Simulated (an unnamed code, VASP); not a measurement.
Two plane-wave programs on Ir

Contents of INCAR:

```
SYSTEM = Ir
ALGO = Normal ; EDIFF = 1E-6
ENCUT = 500 ; GGA = PE
GGA_COMPAT = .FALSE. ; ISIF = 2
ISMEAR = 0 ; IVDW = 12
LASPH = .TRUE. ; LCHARG = .FALSE.
LREAL = .FALSE. ; LWAVE = .FALSE.
NBANDS = 10 ; NELM = 120
PREC = Accurate ; SIGMA = 0.1
```

File KPOINTS:

```
k-points
0
G
  8 8 8
  0 0 0
```

File POSCAR:

```
Ir
1.0
    0.0000000000      1.9269646700      1.9269646700
    1.9269646700      0.0000000000      1.9269646700
    1.9269646700      1.9269646700      0.0000000000
Ir
1
Direct
    0.0000000000      0.0000000000      0.0000000000
```

Input for the unnamed code:

```yaml
crystal:
  lattice:
    - [0.0, 1.92696467, 1.92696467]
    - [1.92696467, 0.0, 1.92696467]
    - [1.92696467, 1.92696467, 0.0]
  atoms:
    - { symbol: Ir, position: [0.0, 0.0, 0.0] }
basis:
  ecutwfc: 420
kpoints:
  mp_grid: { grid: [8, 8, 8] }
hamiltonian:
  xc: pbe
  dispersion: d3bj
  pseudopotentials: { kind: paw, paw: { folder: soft_1 } }
scf:
  occupations: { method: gaussian, width: 0.1 }
output:
  forces: true
  stress: true
  eigenvalues: true
```

Alike in both runs: task single point; functional PBE; dispersion D3(BJ); k mesh 8 × 8 × 8; occupations gaussian, width 0.1 eV; no spin polarisation.

```csv
,VASP,unnamed code
version,VASP 6.6.1,unnamed code
potentials or method,"VASP PAW PBE potentials, release 64 (Ir)","scalar-relativistic, plane waves, PAW"
plane-wave cutoff (eV),500,420
valence electrons in the cell,9,17
```

|  | VASP | unnamed code | unnamed code less VASP |
| --- | --- | --- | --- |
| gap on the k mesh at the Fermi level (eV) | none | none | - |
| pressure (GPa) | -1.9 | -2.5 | -0.60 |

A gap of «none» marks a metal or a gap that the smearing closes. VASP's potentials hold 9 valence electrons a cell and the unnamed code's 17, so a difference there can come from the potentials and not from the codes.

Neither program's run includes spin-orbit coupling.

Cost of the runs:

- unnamed code: 0.49 s of wall time on 2 threads of an Intel Xeon at 2.3 GHz, started by `dft run input.yaml --threads 2 --pin off --max-ram 6144MiB --backend cpu --events-out ev --progress --plain --runs-dir out`.

Each time is that of a single run on a shared host, so it is rough. A run may also have computed things that aren't shown. The unnamed code was a development build. These times show the scale of the cost.
